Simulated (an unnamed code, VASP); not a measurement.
# GaAs in VASP and in the unnamed code

The input POSCAR:

```
GaAs
1.0
    0.0000000000      2.8897467974      2.7844347822
    2.8897467974      0.0000000000      2.7844347822
    2.8897467974      2.8897467974      0.0000000000
Ga As
1 1
Direct
    0.0000000000      0.0000000000      0.0000000000
    0.2500000000      0.2500000000      0.2500000000
```

INCAR.step1

```
SYSTEM = GaAs
  PREC = Accurate
  ENCUT = 520
  ISMEAR = -1
  SIGMA = 0.02
  LREAL = .False.
  LASPH = .True.
  NELM = 150
  LNONCOLLINEAR = .True.
  MAGMOM = 0 0 0 0 0 0
  LSORBIT = .True.
  GGA_COMPAT = .False.
  NBANDS = 30
  GGA = PE
  ALGO = Normal
  EDIFF = 1E-4
  LWAVE = .True.
  LCHARG = .False.
```

INCAR.step2

```
SYSTEM = GaAs
  PREC = Accurate
  ENCUT = 520
  EDIFF = 1E-6
  ISMEAR = -1
  SIGMA = 0.02
  LREAL = .False.
  LASPH = .True.
  NELM = 150
  ALGO = Normal
  ISIF = 2
  LWAVE = .False.
  LCHARG = .False.
  LNONCOLLINEAR = .True.
  MAGMOM = 0 0 0 0 0 0
  LORBIT = 11
  LSORBIT = .True.
  GGA_COMPAT = .False.
  LORBMOM = .True.
  METAGGA = R2SCAN
  LMIXTAU = .True.
  NBANDS = 30
  ISTART = 1
```

File KPOINTS:

```
Automatic mesh
0
Gamma
  8 8 8
  0 0 0
```

Input for the unnamed code:

```yaml
crystal:
  lattice:
    - [0.0, 2.8897467974, 2.7844347822]
    - [2.8897467974, 0.0, 2.7844347822]
    - [2.8897467974, 2.8897467974, 0.0]
  atoms:
    - { symbol: Ga, position: [0.0, 0.0, 0.0] }
    - { symbol: As, position: [0.25, 0.25, 0.25] }
kpoints:
  mp_grid: { grid: [8, 8, 8] }
  band_path:
    path:
      - [0.0, 0.0, 0.0]
      - [-0.5, -0.5, 0.0]
      - [-0.375, -0.375, 0.25]
      - [-0.375, 0.0, 0.375]
      - [0.0, 0.0, 0.5]
      - [-0.5, -0.25, 0.25]
    npoints: 1
hamiltonian:
  xc: r2scan
scf:
  occupations: { method: fermi_dirac, width: 0.02 }
  n_extra_bands: 8
magnetization:
  noncollinear: true
  spin_orbit: true
output:
  forces: true
  stress: true
  eigenvalues: true
```

Change from the starting cell: epitaxial_xy strain +2.0%.

Alike in both runs: task single point; functional r2SCAN; k mesh 8 × 8 × 8; occupations fermi-dirac, width 0.02 eV; non-collinear spin, spin-orbit coupling.

|  | VASP | unnamed code |
| --- | --- | --- |
| version | VASP 6.6.1 | unnamed code |
| potentials or method | VASP PAW PBE potentials, release 64 (Ga_d, As) | plane waves, PAW |
| plane-wave cutoff (eV) | 520 | 500 |
| valence electrons in the cell | 18 | 28 |

```csv
,VASP,unnamed code,unnamed code less VASP
pressure (GPa),-1.4,-1.5,-0.10
"traceless stress, the component that is largest in VASP (GPa)",1.53,1.54,+0.014
```

VASP's potentials were made for PBE, not for r2SCAN. VASP's potentials hold 18 valence electrons a cell and the unnamed code's 28, so a difference there can come from the potentials and not from the codes.

Cost of the runs:

- unnamed code: 6.4 s of wall time on 1 NVIDIA H100 GPU, with 2 threads of an AMD EPYC 7R13 (Zen 3).

Each time is that of a single run on a shared host, so it is rough. A time includes anything else that the run computed. The unnamed code was a development build. These times show the scale of the cost.
